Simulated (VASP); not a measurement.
Input of a VASP 6.6.1 run:

File INCAR:

```
SYSTEM = HO
ALGO = Normal
DIPOL = 0.5 0.5 0.605
EDIFF = 1E-6
ENCUT = 520
GGA = PE
IDIPOL = 3
ISIF = 2
ISMEAR = 0
IVDW = 12
LASPH = .TRUE.
LCHARG = .FALSE.
LDIPOL = .TRUE.
LREAL = .FALSE.
LWAVE = .FALSE.
NBANDS = 15
NELM = 80
PREC = Accurate
SIGMA = 0.1
```

KPOINTS

```
k-points
0
G
  3 3 1
  0 0 0
```

File POSCAR:

```
HO
1.0
    9.2964173513      0.0000000000      0.0000000000
   -4.6482086756      8.0509335904      0.0000000000
    0.0000000000      0.0000000000     24.4255581139
O H
2 2
Direct
    0.8035551961      0.6165346949      0.5958264122
    0.6886378121      0.6751954970      0.6115331008
    0.7921298379      0.5466092110      0.6273088747
    0.5947173655      0.6073457407      0.5864959813
```

Potentials or basis: VASP PAW PBE potentials, release 64 (O, H).

Launch:

```bash
$ cat potpaw_PBE.64/O/POTCAR potpaw_PBE.64/H/POTCAR > POTCAR
$ mpirun -np 1 vasp_std > vasp.out
```

Task: Predict the largest force.

Result: 0.563 eV/Å.

Task: Predict the gap between the frontier levels.

Result: 4.92 eV.

Forces in eV/Å, atoms in the order of the input:
```
O   -0.059  0.052 -0.068
O   -0.234 -0.377 -0.331
H   -0.018 -0.006  0.067
H    0.312  0.331  0.331
```

Cost: the PBE+D3(BJ) single point behind this (4 atoms in its input) took 11 min (wall time) on one MPI rank of Intel Xeon 8259CL. The host was shared with other jobs.
